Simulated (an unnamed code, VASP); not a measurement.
## One calculation of TeWS5, two programs

INCAR

```
SYSTEM = TeWS5
  PREC = Accurate
  ENCUT = 600
  EDIFF = 1E-7
  ISMEAR = 0
  SIGMA = 0.1
  LREAL = .FALSE.
  LASPH = .TRUE.
  NELM = 150
  ALGO = Normal
  ISIF = 3
  LWAVE = .FALSE.
  LCHARG = .FALSE.
  ISPIN = 2
  MAGMOM = -0.01 0.49 0.09 0 0 0 0
  LORBIT = 11
  LMAXMIX = 4
  GGA = PE
  IBRION = 2
  NSW = 90
  EDIFFG = -0.04
```

The input KPOINTS:

```
Automatic mesh
0
G
  4 4 2
  0 0 0
```

Contents of POSCAR:

```
TeWS5
1.0
    4.3848779900      0.0000000000      0.0000000000
    0.0000000000      4.3848779900      0.0000000000
    0.0000000000      0.0000000000      7.8571192800
Te W S
1 1 5
Direct
    0.0000000000      0.0000000000      0.0000000000
    0.5000000000      0.5000000000      0.5000000000
    0.5000000000      0.5000000000      0.0000000000
    0.5000000000      0.0000000000      0.7003319900
    0.0000000000      0.5000000000      0.7003319900
    0.5000000000      0.0000000000      0.2996680100
    0.0000000000      0.5000000000      0.2996680100
```

Input for the unnamed code:

```yaml
crystal:
  lattice:
    - [4.38487799, 0.0, 0.0]
    - [0.0, 4.38487799, 0.0]
    - [0.0, 0.0, 7.85711928]
  atoms:
    - { symbol: Te, position: [0.0, 0.0, 0.0] }
    - { symbol: W, position: [0.5, 0.5, 0.5] }
    - { symbol: S, position: [0.5, 0.5, 0.0] }
    - { symbol: S, position: [0.5, 0.0, 0.70033199] }
    - { symbol: S, position: [0.0, 0.5, 0.70033199] }
    - { symbol: S, position: [0.5, 0.0, 0.29966801] }
    - { symbol: S, position: [0.0, 0.5, 0.29966801] }
basis:
  ecutwfc: 420
kpoints:
  mp_grid: { grid: [4, 4, 2] }
hamiltonian:
  xc: pbe
scf:
  occupations: { method: gaussian, width: 0.1 }
  lower_state_search: "off"
output:
  forces: true
  stress: true
  eigenvalues: true
  populations: true
magnetization:
  spin_polarized: true
relax:
  adjacent_minimum: "off"
  f_tol: 0.04
  max_steps: 70
  cell: { stress_tol: 0.4 }
```

Change from the starting cell: species swapped into the SnPPt5 type (P4/mmm, No. 123).

Alike in both runs: task relaxation of cell and atoms; functional PBE; k mesh 4 × 4 × 2; occupations gaussian, width 0.1 eV; collinear spin.

|  | VASP | unnamed code |
| --- | --- | --- |
| version | VASP 6.6.1 | unnamed code |
| potentials or method | VASP PAW PBE potentials, release 64 (Te, W_sv, S), cutoff 600 eV | scalar-relativistic, plane waves, PAW |
| valence electrons in the cell | 50 | 60 |

|  | VASP | unnamed code | unnamed code less VASP |
| --- | --- | --- | --- |
| gap on the k mesh at the Fermi level, each at its own relaxed structure (eV) | none | none | - |
| net moment per atom (μB) | 0.00 | 0.11 | +0.111 |
| size of the moment on the site where the two differ most (μB) | 0.00 | 0.45 | +0.447 |
| relaxed volume (Å³/atom) | 17.60 | 18.87 | +1.272 |
| relaxed cell length with the largest relative difference (Å) | 6.347 | 7.438 | +1.0901 |

The net moments are unlike, so the other rows may belong to different states. Site moments also hang on the region over which each program counts them. A gap of «none» marks a metal or a gap that the smearing closes. VASP's potentials hold 50 valence electrons a cell and the unnamed code's 60, so a difference there can come from the potentials and not from the codes. The unnamed code's warnings: no starting moments.

The k mesh is coarse, so the values compare programs but aren't converged. Spin-orbit coupling is off throughout. Noted on VASP's run: the volume moved by over 15 %.

Time and hardware:

- unnamed code: 53 s of wall time on 1 thread of an Arm Neoverse V2, started by `dft run input.yaml --threads 1 --pin off --max-ram 2048MiB --backend cpu --events-out ev --progress --plain --runs-dir out`.

Each run was timed once on a shared host, so it is rough. The unnamed code's time covers its whole relaxation, of 5 steps. The unnamed code was a development build. These times show the scale of the cost.
